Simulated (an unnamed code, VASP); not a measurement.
## One calculation of CsO7, two programs

```
CELL_PARAMETERS angstrom
0.00000 3.49868 3.49868
3.49868 0.00000 3.49868
3.49868 3.49868 0.00000
ATOMIC_POSITIONS crystal
Cs 0.00000 0.00000 0.00000
O 0.50000 0.50000 0.50000
O 0.00000 0.00000 0.50000
O 0.50000 0.00000 0.50000
O 0.00000 0.50000 0.50000
O 0.50000 0.50000 0.00000
O 0.00000 0.50000 0.00000
O 0.50000 0.00000 0.00000
```

Change from the starting cell: species swapped into the LiPd7 type (Fm-3m, No. 225).

Alike in both runs: functional PBE; k mesh 4 × 4 × 4; occupations gaussian, width 0.1 eV; no spin polarisation.

The unnamed code relaxed the structure, and its values are those at the end. VASP's run is a single point on that final structure, the one shown.

|  | VASP | unnamed code |
| --- | --- | --- |
| version | VASP 6.6.1 | unnamed code |
| potentials or method | VASP PAW PBE potentials, release 64 (Cs_sv, O) | scalar-relativistic, plane waves, PAW |
| plane-wave cutoff (eV) | 520 | 420 |
| valence electrons in the cell | 51 | 51 |

VASP gave:

| Quantity | Value |
| --- | --- |
| gap on the k mesh at the Fermi level (eV) | none |
| pressure (GPa) | 1.7 |

**Question.** Estimate the unnamed code's values.

**Answer.** gap on the k mesh at the Fermi level (eV): none; pressure (GPa): -0.1.

A gap of «none» marks a metal or a gap that the smearing closes.

The k mesh is coarse, so the values compare programs but aren't converged. Neither program's run includes spin-orbit coupling.

Run times:

- unnamed code: 8 s of wall time on 1 thread of an Intel Xeon 6975P-C (Granite Rapids), started by `dft run input.yaml --threads 1 --pin off --max-ram 2048MiB --backend cpu --events-out ev --progress --plain --runs-dir out`.

Each run was timed once on a host shared with other jobs, which can slow it. The unnamed code's time covers its whole relaxation, of 7 steps. The unnamed code was a development build. These times show the scale of the cost.
